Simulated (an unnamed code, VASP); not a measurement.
One calculation of Sn2Sb3Te, two programs

```
CELL_PARAMETERS angstrom
4.42391 0.00000 0.00000
-2.21195 3.83122 0.00000
0.00000 0.00000 10.57950
ATOMIC_POSITIONS crystal
Sn 0.66667 0.33333 0.33711
Sn 0.33333 0.66667 0.66289
Sb 0.33333 0.66667 0.17672
Sb 0.66667 0.33333 0.82328
Sb 0.00000 0.00000 0.50000
Te 0.00000 0.00000 0.00000
```

Alike in both runs: functional PBE; k mesh 4 × 4 × 2; occupations gaussian, width 0.2 eV; no spin polarisation.

The unnamed code relaxed the structure, and its values are those at the end. VASP's run is a single point on that final structure, the one shown.

|  | VASP | unnamed code |
| --- | --- | --- |
| version | VASP 6.6.1 | unnamed code |
| potentials or method | VASP PAW PBE potentials, release 64 (Sn_d, Sb, Te) | scalar-relativistic, plane waves, PAW |
| plane-wave cutoff (eV) | 520 | 420 |
| valence electrons in the cell | 49 | 89 |

```csv
,VASP,unnamed code,unnamed code less VASP
gap on the k mesh at the Fermi level (eV),none,none,-
pressure (GPa),0.0,0.0,+0.04
rms of the force components (eV/Å),0.006,0.005,-0.0009
```

A gap of «none» marks a metal or a gap that the smearing closes. The functional is the same, so the differences come from potentials, cutoffs and numerics. VASP's potentials hold 49 valence electrons a cell and the unnamed code's 89, so a difference there can come from the potentials and not from the codes.

The k mesh is coarse, so the values compare programs but aren't converged. Neither program's run includes spin-orbit coupling.

Run times:

- unnamed code: 37 s of wall time on 1 thread of an Intel Xeon Platinum 8259CL (Skylake/Cascade Lake), started by `dft run input.yaml --threads 1 --pin off --max-ram 2560MiB --backend cpu --events-out ev --progress --plain --runs-dir out`.

Each time is that of a single run on a host shared with other jobs, which can slow it. The unnamed code's time covers its whole relaxation, of 5 steps. The unnamed code was a development build. These times show the scale of the cost.
